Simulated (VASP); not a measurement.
Input of a VASP 6.6.1 run:

File INCAR:

```
  PREC = Accurate
  ENCUT = 500
  EDIFF = 1E-6
  ISMEAR = 0
  SIGMA = 0.2
  LREAL = False
  LASPH = True
  NELM = 120
  ALGO = Normal
  ISIF = 2
  LWAVE = False
  LCHARG = False
  GGA = PE
  NBANDS = 41
  GGA_COMPAT = False
```

KPOINTS

```
Automatic mesh
0
Gamma
  6 6 1
```

POSCAR

```
SiP5
1.0
    3.4514105339      0.0000000000      0.0000000000
   -1.7257052669      2.9890092012      0.0000000000
    0.0000000000      0.0000000000     19.6165761419
Si P
2 10
Direct
    0.0000000000      1.0000000000      0.1179778134
    0.0000000000      1.0000000000      0.6179778134
    0.3333333333      0.6666666667      0.2182761574
    0.3333333333      0.6666666667      0.7182761574
    0.6666666667      0.3333333333      0.2785616896
    0.6666666667      0.3333333333      0.7785616896
    0.6666666667      0.3333333333      0.0622441639
    0.6666666667      0.3333333333      0.5622441639
    1.0000000000      1.0000000000      0.3816066654
    0.0000000000      1.0000000000      0.8816066654
    0.3333333333      0.6666666667      0.4413335103
    0.3333333333      0.6666666667      0.9413335103
```

Potentials or basis: VASP PAW PBE potentials, release 64 (Si, P).

Run with:

```sh
$ cat potpaw_PBE.64/Si/POTCAR potpaw_PBE.64/P/POTCAR > POTCAR
$ mpirun -np 1 vasp_std > vasp.out
```

Estimate the pressure.

-0.6 GPa.

What does it give for the largest force?

0.138 eV/Å.

Forces in eV/Å, atoms in the order of the input:
```
Si   0.000  0.000 -0.033
Si   0.000  0.000 -0.033
P    0.000  0.000  0.054
P    0.000  0.000  0.054
P    0.000  0.000  0.091
P    0.000  0.000  0.091
P    0.000  0.000  0.035
P    0.000  0.000  0.035
P    0.000  0.000 -0.008
P    0.000  0.000 -0.008
P    0.000  0.000 -0.138
P    0.000  0.000 -0.138
```

Time and hardware: the PBE single point behind this (12 atoms in its input) took 80 s (wall time) on one MPI rank of Intel Xeon 8481C. The host was shared with other jobs.
